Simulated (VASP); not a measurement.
TaTe: single point with PBEsol

TaTe:

```
CELL_PARAMETERS angstrom
0.00000 3.05452 3.11685
3.11685 0.00000 3.11685
3.11685 3.05452 0.00000
ATOMIC_POSITIONS crystal
Ta 0.00000 0.00000 0.00000
Te 0.25000 0.25000 0.25000
```

| Item | Value |
| --- | --- |
| Program | VASP 6.6.1 |
| Task | single point |
| Functional | PBEsol |
| Potentials or basis | VASP PAW PBE potentials, release 64 (Ta_pv, Te) |
| Cutoff | 520 eV |
| k mesh | 8 × 8 × 8 |
| Occupations | gaussian, width 0.05 eV |
| Spin | collinear spin |
| Starting moments | [1.29, 0.0] μB |
| Dipole correction | no |
| Further INCAR settings | ALGO = Fast; EDIFF = 1e-06; NBANDS = 20 |

```yaml
Pressure: 1.3 GPa
Net_moment: 1.77 μB per cell
Site_moments: Ta +1.21; Te -0.01 μB
Valence_electrons_inside_the_program's_atomic_spheres: Ta 8.84; Te 3.56
```

Stress tensor (GPa, compression positive):
```
1.34 0.00 0.00
0.00 1.16 0.00
0.00 0.00 1.34
```

Levels at points of the mesh, in eV from the Fermi level:
Spin up:
```tsv
k point	band 6	band 7	band 8	band 9	band 10	band 11	band 12	band 13
(0.00, 0.00, 0.00)	-4.23	-4.21	-0.54	-0.44	0.77	4.34	4.34	4.44
(0.50, 0.00, 0.00)	-4.00	-3.91	-0.31	-0.20	-0.18	2.00	2.06	2.72
(0.50, 0.50, 0.00)	-3.49	-3.44	-1.46	-0.81	0.14	0.72	0.72	5.61
(0.50, 0.00, 0.50)	-3.54	-3.54	-1.41	-0.80	0.13	0.73	0.73	5.52
```
Spin down:
| k point | band 4 | band 5 | band 6 | band 7 | band 8 | band 9 | band 10 | band 11 | band 12 | band 13 |
| --- | --- | --- | --- | --- | --- | --- | --- | --- | --- | --- |
| (0.00, 0.00, 0.00) | -12.91 | -3.85 | -3.85 | -3.82 | 0.64 | 0.78 | 1.21 | 4.78 | 4.78 | 4.90 |
| (0.50, 0.00, 0.00) | -12.15 | -5.33 | -3.60 | -3.51 | 0.45 | 0.95 | 0.95 | 2.58 | 2.63 | 3.22 |
| (0.50, 0.50, 0.00) | -11.88 | -5.61 | -3.20 | -3.17 | -0.91 | 0.23 | 1.46 | 1.47 | 1.47 | 6.18 |
| (0.50, 0.00, 0.50) | -11.87 | -5.55 | -3.27 | -3.27 | -0.85 | 0.26 | 1.44 | 1.48 | 1.48 | 6.10 |

Run time: 2.3 min on 1 thread of Oxide Virtual Turin-like Processor (shared host), peak memory 0.26 GiB.

Caveat: the PAW data sets were made with another functional, which shifts forces and pressure a little; spin-orbit coupling is left out, which moves the levels of the heavy elements.
